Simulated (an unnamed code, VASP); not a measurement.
# CaYb2O3 in VASP and in the unnamed code

```
CELL_PARAMETERS angstrom
3.40973 0.00000 0.00000
-1.70487 2.95291 0.00000
0.00000 0.00000 8.36795
ATOMIC_POSITIONS crystal
Ca 0.00000 0.00000 0.00000
Yb 0.66667 0.33333 0.66683
Yb 0.33333 0.66667 0.33317
O 0.33333 0.66667 0.83091
O 0.66667 0.33333 0.16909
O 0.00000 0.00000 0.50000
```

Alike in both runs: functional PBE; k mesh 12 × 12 × 4; occupations gaussian, width 0.1 eV; no spin polarisation.

The unnamed code relaxed the structure, and its values are those at the end. VASP's run is a single point on that final structure, the one shown.

|  | VASP | unnamed code |
| --- | --- | --- |
| version | VASP 6.6.1 | unnamed code |
| potentials or method | VASP PAW PBE potentials, release 64 (Ca_sv, Yb, O) | scalar-relativistic, plane waves, PAW |
| plane-wave cutoff (eV) | 520 | 420 |
| valence electrons in the cell | 76 | 76 |

```csv
,VASP,unnamed code,unnamed code less VASP
gap on the k mesh at the Fermi level (eV),none,none,-
pressure (GPa),0.2,0.0,-0.18
rms of the force components (eV/Å),0.012,0.001,-0.0113
```

A gap of «none» marks a metal or a gap that the smearing closes.

Neither program's run includes spin-orbit coupling.

Cost of the runs:

- unnamed code: 34 s of wall time on 1 thread of an Intel Xeon 6975P-C (Granite Rapids), started by `dft run input.yaml --threads 1 --pin off --max-ram 2560MiB --backend cpu --events-out ev --progress --plain --runs-dir out`.

Each time is that of a single run on a host shared with other jobs, which can slow it. The unnamed code's time covers its whole relaxation, of 4 steps. The unnamed code was a development build. These times show the scale of the cost.
